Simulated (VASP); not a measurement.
A run of VASP 6.6.1 is set up as follows.

File INCAR:

```
  PREC = Accurate
  ENCUT = 600
  EDIFF = 1E-6
  ISMEAR = 0
  SIGMA = 0.2
  LREAL = False
  LASPH = True
  NELM = 120
  ALGO = Normal
  ISIF = 2
  LWAVE = False
  LCHARG = False
  GGA = PE
  NBANDS = 26
  GGA_COMPAT = False
```

File KPOINTS:

```
regular mesh
0
Gamma
  5 5 2
```

POSCAR

```
BC7
1.0
    2.5199102933      0.0000000000      0.0000000000
    0.0000000000      2.5199102933      0.0000000000
    0.0000000000      0.0000000000      7.4655997597
B C
1 7
Direct
    0.0000000000      0.0000000000      0.0000000000
    0.5000000000      0.5000000000      0.2579667052
    0.5000000000      0.0000000000      0.3809068908
    0.5000000000      0.5000000000      0.7420332948
    0.0000000000      0.5000000000      0.6190931092
    0.5000000000      0.0000000000      0.8575533260
    0.0000000000      0.0000000000      0.5000000000
    0.0000000000      0.5000000000      0.1424466740
```

Potentials or basis: VASP PAW PBE potentials, release 64 (B, C).

Run with:

```console
$ cat potpaw_PBE.64/B/POTCAR potpaw_PBE.64/C/POTCAR > POTCAR
$ mpirun -np 1 vasp_std > vasp.out
```

Question: Predict the band gap on the k mesh.

Answer: Zero (an odd number of electrons rules out a gap without spin polarisation).

Question: Estimate the pressure.

Answer: 0.0 GPa.

Forces in eV/Å, atoms in the order of the input:
```
B    0.000  0.000  0.000
C    0.000  0.000  0.005
C    0.000  0.000 -0.006
C    0.000  0.000 -0.005
C    0.000  0.000  0.006
C    0.000  0.000  0.020
C    0.000  0.000  0.000
C    0.000  0.000 -0.020
```

Caveat: the k points lie up to 0.50 Å⁻¹ apart, too coarse for converged energies and pressures of a metal; an odd number of electrons without spin polarisation forces a metal; a magnetic or distorted state may lie lower.

Time and hardware: the PBE single point behind this (8 atoms in its input) took 17 s of wall time on one MPI rank of Intel Xeon 8481C. The host was shared, so the time is rough.
